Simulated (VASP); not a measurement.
# InSb (F-43m) in VASP: elastic constants with PBEsol

Aim: the elastic constants of InSb with PBEsol.

All numbers are computed with VASP 6.6.1; they aren't measurements. Logs are shortened: lines on timing, memory, paths and dates and some standing lists are left out, and cuts for length are marked.

### Step 1. The cell of the first run

Symmetry: F-43m, No. 216, cubic system. The conventional cell has a = 6.232 Å, b = 6.232 Å, c = 6.232 Å, α = 90.00°, β = 90.00°, γ = 90.00°. In (site symmetry -43m) has 4 Sb at 2.70 Å within 3.6 Å. Within 3.6 Å of Sb (site symmetry -43m) lie 4 In at 2.70 Å.

### Step 2. Elastic constants, PBEsol

INCAR

```
PREC = Accurate ; ENCUT = 600
EDIFF = 1E-8 ; ISMEAR = 0
SIGMA = 0.01 ; LREAL = F
LASPH = T ; NELM = 60
ALGO = Normal ; ISIF = 3
LWAVE = F ; LCHARG = F
GGA = PS ; NBANDS = 16
IBRION = 6 ; NFREE = 2
POTIM = 0.015 ; NSW = 1
```

KPOINTS

```
regular mesh
0
Gamma
  12 12 12
```

POSCAR

```
InSb
1.0
    0.0000000000      3.1160331844      3.1160331844
    3.1160331844      0.0000000000      3.1160331844
    3.1160331844      3.1160331844      0.0000000000
In Sb
1 1
Direct
    0.0000000000      0.0000000000      0.0000000000
    0.7500000000      0.7500000000      0.7500000000
```

Potentials or basis: VASP PAW PBE potentials, release 64 (In_d, Sb).

Command:

```bash
$ cat potpaw_PBE.64/In_d/POTCAR potpaw_PBE.64/Sb/POTCAR > POTCAR
$ mpirun -np 1 vasp_std > vasp.out
```

OUTCAR:

```text
PREC = Accurate
   ENCUT = 600
   EDIFF = 1E-8
   ISMEAR = 0
   LREAL = F
   LASPH = T
   NELM = 60
   ISIF = 3
   GGA = PS
   IBRION = 6
   NFREE = 2
   POTIM = 0.015
   NSW = 1

 ion  position               nearest neighbor table
   1  0.000  0.000  0.000-   2 2.70   2 2.70   2 2.70   2 2.70
   2  0.750  0.750  0.750-   1 2.70   1 2.70   1 2.70   1 2.70

  LATTYP: Found a face centered cubic cell.
 ALAT       =     6.2320663688

  Lattice vectors:

 A1 = (   0.0000000000,   3.1160331844,   3.1160331844)
 A2 = (   3.1160331844,   0.0000000000,   3.1160331844)
 A3 = (   3.1160331844,   3.1160331844,   0.0000000000)

Analysis of symmetry for initial positions (statically):
=====================================================================
 Subroutine PRICEL returns:
 Original cell was already a primitive cell.

 Routine SETGRP: Setting up the symmetry group for a
 face centered cubic supercell.

 Subroutine GETGRP returns: Found 24 space group operations
 (whereof 24 operations were pure point group operations)
 out of a pool of 48 trial point group operations.

The static configuration has the point symmetry T_d .

Analysis of symmetry for dynamics (positions and initial velocities):
=====================================================================
 Subroutine PRICEL returns:
 Original cell was already a primitive cell.

 Routine SETGRP: Setting up the symmetry group for a
 face centered cubic supercell.

 Subroutine GETGRP returns: Found 24 space group operations
 (whereof 24 operations were pure point group operations)
 out of a pool of 48 trial point group operations.

The dynamic configuration has the point symmetry T_d .

 Subroutine INISYM returns: Found 24 space group operations
 (whereof 24 operations are pure point group operations),
 and found     1 'primitive' translations

----------------------------------------------------------------------------------------

                                     Primitive cell

  volume of cell :      60.5113

  direct lattice vectors                    reciprocal lattice vectors
     0.000000000  3.116033184  3.116033184    -0.160460422  0.160460422  0.160460422
     3.116033184  0.000000000  3.116033184     0.160460422 -0.160460422  0.160460422
     3.116033184  3.116033184  0.000000000     0.160460422  0.160460422 -0.160460422

  length of vectors
     4.406736390  4.406736390  4.406736390     0.277925604  0.277925604  0.277925604

  position of ions in fractional coordinates (direct lattice)
     0.000000000  0.000000000  0.000000000
     0.750000000  0.750000000  0.750000000

  ion indices of the primitive-cell ions
   primitive index   ion index
                 1           1
                 2           2

----------------------------------------------------------------------------------------

 KPOINTS: regular mesh

Automatic generation of k-mesh.
 Grid dimensions read from file:
 generate k-points for:   12   12   12

 Generating k-lattice:

  Cartesian coordinates                     Fractional coordinates (reciprocal lattice)
    -0.013371702  0.013371702  0.013371702     0.083333333  0.000000000  0.000000000
     0.013371702 -0.013371702  0.013371702     0.000000000  0.083333333  0.000000000
     0.013371702  0.013371702 -0.013371702     0.000000000  0.000000000  0.083333333

[... 102 lines left out ...]
  ---------------------------------------------------
  free energy    TOTEN  =        -7.50656371 eV

  energy without entropy =       -7.50656371  energy(sigma->0) =       -7.50656371

------------------------ aborting loop because EDIFF is reached ----------------------------------------

  FORCE on cell =-STRESS in cart. coord.  units (eV):
  Direction    XX          YY          ZZ          XY          YZ          ZX
  --------------------------------------------------------------------------------------
  -------------------------------------------------------------------------------------
  Total        3.0392502      3.0392502      3.0392502      0.0000000      0.0000000      0.0000000
  in kB       80.4712634     80.4712634     80.4712634      0.0000000      0.0000000      0.0000000
  external PRESSURE =      80.4712634 kB  Pullay stress =       0.0000000 kB
[... 89 lines left out ...]
  FREE ENERGIE OF THE ION-ELECTRON SYSTEM (eV)
  ---------------------------------------------------
  free  energy   TOTEN  =        -7.4569238238 eV

  energy  without entropy=       -7.4569238238  energy(sigma->0) =       -7.45692382

[... ionic steps 4 to 14 ...]

--------------------------------------- Ionic step       15  -------------------------------------------

 number of electron      17.9999999 magnetization

------------------------ aborting loop because EDIFF is reached ----------------------------------------
[... 67 lines left out ...]
--------------------------------------- Ionic step       17  -------------------------------------------

 number of electron      17.9999998 magnetization

 Free energy of the ion-electron system (eV)
  ---------------------------------------------------
  ext. energy  EPLUGINS =         0.00000000
  ---------------------------------------------------
  free energy    TOTEN  =        -7.50551074 eV

  energy without entropy =       -7.50551074  energy(sigma->0) =       -7.50551074

 E-fermi :   6.4172     XC(G=0):  -9.3759

 val. band max:        6.3202931870   @ k =   0.0000   0.0000   0.0000
 cond. band min:       6.7105137628   @ k =   0.0000   0.0000   0.0000
 fundamental gap:      0.3902205758
 Fermi energy:         6.4172169680

 k-point     1 :       0.0000    0.0000    0.0000
  band No.  band energies     occupation
      1      -8.5730      2.00000
      2      -8.5692      2.00000
      3      -8.5649      2.00000
      4      -8.4435      2.00000
      5      -8.4434      2.00000
      6      -5.2788      2.00000
[... 433 lines left out ...]
      3      -8.5313      2.00000
      4      -8.4467      2.00000
      5      -8.4418      2.00000
      6      -3.4005      2.00000
[... 8 lines left out ...]
     15      14.7395      0.00000
     16      14.9960      0.00000

 [... further k-points ...]

------------------------ aborting loop because EDIFF is reached ----------------------------------------

  FORCE on cell =-STRESS in cart. coord.  units (eV):
  Direction    XX          YY          ZZ          XY          YZ          ZX
  --------------------------------------------------------------------------------------
  -------------------------------------------------------------------------------------
  Total        3.0383174      3.0417935      3.0417935      0.0000000     -0.1908501      0.0000000
  in kB       80.4465655     80.5386038     80.5386038      0.0000000     -5.0532040      0.0000000
  external PRESSURE =      80.5079244 kB  Pullay stress =       0.0000000 kB
[... 17 lines left out ...]
  FREE ENERGIE OF THE ION-ELECTRON SYSTEM (eV)
  ---------------------------------------------------
  free  energy   TOTEN  =        -7.5055107410 eV

  energy  without entropy=       -7.5055107410  energy(sigma->0) =       -7.50551074

 INTERNAL STRAIN TENSORS FROM STRAINED CELLS
 ============================================

 INTERNAL STRAIN TENSOR FOR ION    1 for displacements in x,y,z  (eV/Angst):
          X           Y           Z          XY          YZ          ZX
  --------------------------------------------------------------------------------
  x     0.00000     0.00000    -0.00000    -0.00000   -12.74034     0.00000
  y    -0.00000     0.00000    -0.00000    -0.00000     0.00000   -12.74030
  z    -0.00000     0.00000     0.00000   -12.74047     0.00000     0.00000

 INTERNAL STRAIN TENSORS FROM DISPLACED ATOMS
 ============================================

 INTERNAL STRAIN TENSOR FOR ION    1 for displacements in x,y,z  (eV/Angst):
          X           Y           Z          XY          YZ          ZX
  --------------------------------------------------------------------------------
  x     0.00000     0.00000     0.00000     0.00000   -12.73036     0.00000
  y    -0.00000    -0.00000    -0.00000     0.00000     0.00000   -12.73036
  z     0.00000     0.00000     0.00000   -12.73036     0.00000     0.00000

 INTERNAL STRAIN TENSOR FOR ION    2 for displacements in x,y,z  (eV/Angst):
          X           Y           Z          XY          YZ          ZX
  --------------------------------------------------------------------------------
  x     0.00000    -0.00000    -0.00000     0.00000    12.72763     0.00000
  y     0.00000     0.00000     0.00000     0.00000     0.00000    12.72763
  z    -0.00000    -0.00000     0.00000    12.72763     0.00000     0.00000

 Eigenvectors and eigenvalues of the dynamical matrix
 ----------------------------------------------------

   1 f  =    6.221719 THz    39.092212 2PiTHz  207.534202 cm-1    25.730950 meV
             X         Y         Z           dx          dy          dz
      0.000000  0.000000  0.000000     0.000000    0.717394    0.000000
      4.674050  4.674050  4.674050     0.000000   -0.696667    0.000000
[... 21 lines left out ...]
   6 f/i=    0.000050 THz     0.000313 2PiTHz    0.001660 cm-1     0.000206 meV
             X         Y         Z           dx          dy          dz
      0.000000  0.000000  0.000000     0.000000    0.000000   -0.696667
      4.674050  4.674050  4.674050     0.000000    0.000000   -0.717394

--------------------------------------------------------------------------------------------------------

 ELASTIC MODULI CONTR FROM IONIC RELAXATION (kBar)
 Direction    XX          YY          ZZ          XY          YZ          ZX
 --------------------------------------------------------------------------------
 XX          -0.0000     -0.0000     -0.0000      0.0000      0.0000     -0.0000
 YY          -0.0000     -0.0000     -0.0000      0.0000      0.0000     -0.0000
 ZZ          -0.0000     -0.0000     -0.0000      0.0000      0.0000     -0.0000
 XY           0.0000      0.0000      0.0000   -458.3703      0.0000      0.0000
 YZ           0.0000      0.0000      0.0000      0.0000   -458.3703     -0.0000
 ZX          -0.0000     -0.0000     -0.0000     -0.0000     -0.0000   -458.3703
 --------------------------------------------------------------------------------

 TOTAL ELASTIC MODULI (kBar)
 Direction    XX          YY          ZZ          XY          YZ          ZX
 --------------------------------------------------------------------------------
 XX         867.8605    626.8693    626.8693      0.0000      0.0000     -0.0000
 YY         626.8693    867.8605    626.8693      0.0000      0.0000     -0.0000
 ZZ         626.8693    626.8693    867.8605      0.0000      0.0000     -0.0000
 XY           0.0000      0.0000      0.0000    273.8316      0.0000      0.0000
 YZ           0.0000      0.0000      0.0000      0.0000    273.8316     -0.0000
 ZX          -0.0000     -0.0000     -0.0000     -0.0000     -0.0000    273.8316
 --------------------------------------------------------------------------------
```

It took 24 min on 1 thread of Intel Xeon 6975P-C (Granite Rapids), shared host; peak memory 0.95 GiB.

Results:

```
Elastic constants C11, C12, C44                         : 95, 71, 27 GPa
Voigt bulk modulus                                      : 79 GPa
Highest phonon frequency at Γ, LO-TO splitting left out : 208 cm⁻¹
```

Phonon frequencies in cm⁻¹ (negative: imaginary):
| q point | frequencies |
| --- | --- |
| (0.000, 0.000, 0.000) | 0 0 0 208 208 208 |

Elastic tensor in Voigt notation (GPa, in the Cartesian axes of the cell as first typed):
```
95 71 71  0  0  0
71 95 71  0  0  0
71 71 95  0  0  0
 0  0  0 27  0  0
 0  0  0  0 27  0
 0  0  0  0  0 27
```

Clamped-ion elastic tensor (GPa):
```
95 71 71  0  0  0
71 95 71  0  0  0
71 71 95  0  0  0
 0  0  0 73  0  0
 0  0  0  0 73  0
 0  0  0  0  0 73
```

Note on the elastic constants: the cell is under a pressure of 8.0 GPa, the mean of the first three numbers on OUTCAR's first "in kB" line. With IBRION = 6, VASP's tables follow a convention in which the nine constants of the upper-left block (C11, C12, …, C33) lack the cell's pressure, while stability, moduli and sound speeds follow from the slopes of stress against strain, which include it. So 8.0 GPa was added to those nine, and the others, such as C44, are unchanged. That makes C11 95 GPa in place of 87, and the Voigt bulk modulus 79 GPa in place of 71. The table in the OUTCAR excerpt is as VASP printed it.

Caveat: the cell is under stress, which shifts elastic constants; the PAW data sets were made with another functional, which shifts forces and pressure a little; spin-orbit coupling is left out, which moves the levels of the heavy elements.
